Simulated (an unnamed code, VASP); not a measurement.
# TiO: VASP beside the unnamed code

```
CELL_PARAMETERS angstrom
2.85147 -0.01867 0.02528
-1.44190 2.50072 -0.01402
0.04936 -0.00310 5.63667
ATOMIC_POSITIONS crystal
Ti 0.36304 0.67074 0.25687
Ti 0.68647 0.33455 0.72170
O 0.01988 0.06817 0.99151
O 0.05800 0.02437 0.49667
```

Change from the starting cell: kmesh displaced: [6, 6, 2] Gamma-centred.

Alike in both runs: task single point; functional r2SCAN; k mesh 6 × 6 × 2; occupations gaussian, width 0.1 eV; no spin polarisation.

|  | VASP | unnamed code |
| --- | --- | --- |
| version | VASP 6.6.1 | unnamed code |
| potentials or method | VASP PAW PBE potentials, release 64 (Ti_sv, O), cutoff 520 eV | scalar-relativistic, plane waves, PAW |
| valence electrons in the cell | 36 | 36 |

The unnamed code gave:

| Property | Result |
| --- | --- |
| pressure (GPa) | -5.7 |
| traceless stress, the component that is largest in VASP (GPa) | 2.26 |
| rms of the force components (eV/Å) | 1.168 |

Q: Which values does VASP return?

A: Pressure (GPa): -4.1; traceless stress, the component that is largest in VASP (GPa): 2.14; rms of the force components (eV/Å): 1.186.

VASP's potentials were made for PBE, not for r2SCAN. Atom by atom the forces differ by 0.019 eV/Å (rms over components).

The k mesh is coarse, so the values compare programs but aren't converged.

Time and hardware:

- unnamed code: 11 s of wall time on 1 thread of an Arm Neoverse V2, started by `dft run input.yaml --threads 1 --pin off --max-ram 2560MiB --backend cpu --events-out ev --progress --plain --runs-dir out`.

Each run was timed once on a shared host, so it is rough. A time includes anything else that the run computed. The unnamed code was a development build.
